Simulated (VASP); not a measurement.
# Al2Si: single point with PBE

Al2Si:

```
CELL_PARAMETERS angstrom
3.25753 0.00000 0.00000
0.00000 3.25753 0.00000
0.00000 0.00000 5.35830
ATOMIC_POSITIONS crystal
Al 0.50000 0.50000 0.25607
Al 0.50000 0.50000 0.74393
Si 0.00000 0.00000 0.00000
```

The cell was generated, and may not be a known phase.

```json
{
 "Program": "VASP 6.6.1",
 "Task": "single point",
 "Functional": "PBE",
 "Potentials or basis": "VASP PAW PBE potentials, release 64 (Al, Si)",
 "Cutoff": "500 eV",
 "k mesh": "14 × 14 × 8",
 "Occupations": "gaussian, width 0.1 eV",
 "Spin": "no spin polarisation"
}
```

| Item | Value |
| --- | --- |
| Pressure | 0.0 GPa |
| Band gap on the k mesh | zero (bands 5 and 6 overlap by 4.90 eV) |

Forces in eV/Å, atoms in the order of the input:
```
Al   0.000  0.000 -0.002
Al   0.000  0.000  0.002
Si   0.000  0.000  0.000
```

Levels at points of the mesh, in eV from the Fermi level:
| k point | band 2 | band 3 | band 4 | band 5 | band 6 | band 7 | band 8 | band 9 |
| --- | --- | --- | --- | --- | --- | --- | --- | --- |
| (0.00, 0.00, 0.00) | -5.78 | -4.90 | 0.49 | 0.49 | 2.78 | 3.02 | 6.37 | 6.37 |
| (0.50, 0.00, 0.00) | -7.97 | -2.88 | -2.57 | -1.91 | -0.08 | 2.88 | 4.35 | 6.07 |
| (0.50, 0.50, 0.00) | -4.85 | -4.85 | -4.43 | -0.32 | -0.09 | 0.78 | 0.78 | 2.24 |
| (0.00, 0.00, 0.50) | -7.93 | -0.44 | 0.65 | 0.65 | 1.28 | 3.10 | 3.37 | 4.71 |
| (0.50, 0.00, 0.50) | -7.54 | -5.02 | -4.15 | 2.86 | 2.96 | 3.89 | 4.17 | 4.71 |
| (0.50, 0.50, 0.50) | -4.61 | -4.61 | -3.77 | -2.32 | -1.07 | -1.07 | -0.81 | 6.43 |

Run time: 54 s on 1 thread of Intel Xeon 8259CL, with other jobs on the host, peak memory 0.23 GiB.
